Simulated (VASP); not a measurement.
Write the native input for VASP 6.6.1 that does the following.

```yaml
Task: single point
Functional: PBE
Potentials_or_basis: VASP PAW PBE potentials, release 64 (Ti_sv, Te)
Cutoff: 520 eV
k_mesh: 12 × 12 × 8
Occupations: gaussian, width 0.15 eV
Spin: no spin polarisation
Dipole_correction: no
Further_INCAR_settings: ALGO = Normal; EDIFF = 1e-06; NBANDS = 19
```

The structure of TiTe2 lies in POSCAR:

```
TiTe2
1.0
    3.9658509320      0.0000000000      0.0000000000
   -1.9829254660      3.4345276547      0.0000000000
    0.0000000000      0.0000000000      6.3355500000
Ti Te
1 2
Direct
    0.0000000000      0.0000000000      0.0000000000
    0.6666666667      0.3333333333      0.2628000000
    0.3333333333      0.6666666667      0.7372000000
```

This cell differs from its parent crystal: strain +0.050 along x and y, -0.025 along z.

The input as run:

INCAR

```
SYSTEM = TiTe2
PREC = Accurate
ENCUT = 520
EDIFF = 1E-6
ISMEAR = 0
SIGMA = 0.15
LREAL = .FALSE.
LASPH = .TRUE.
NELM = 80
ALGO = Normal
ISIF = 2
LWAVE = .FALSE.
LCHARG = .TRUE.
GGA = PE
LELF = .TRUE.
LVHAR = .TRUE.
NBANDS = 19
```

KPOINTS

```
Automatic mesh
0
G
  12 12 8
  0 0 0
```

Potentials or basis: VASP PAW PBE potentials, release 64 (Ti_sv, Te).

Launch:

```sh
$ cat potpaw_PBE.64/Ti_sv/POTCAR potpaw_PBE.64/Te/POTCAR > POTCAR
$ mpirun -np 1 vasp_std > vasp.out
```

It gave:

| Item | Value |
| --- | --- |
| Pressure | -2.9 GPa |
| Largest force | 0.284 eV/Å |
| Band gap on the k mesh | zero (bands 12 and 13 overlap by 0.58 eV) |

Caveat: the cell differs from its parent crystal (strain +0.050 along x and y, -0.025 along z); spin-orbit coupling is left out, which moves the levels of the heavy elements; this functional lacks dispersion, which binds layers or chains, so the pressure and a relaxed spacing across them are unreliable.

It took 2 min on 1 thread of Intel(R) Xeon(R) 6975P-C (Granite Rapids) (shared host), peak memory 0.35 GiB.
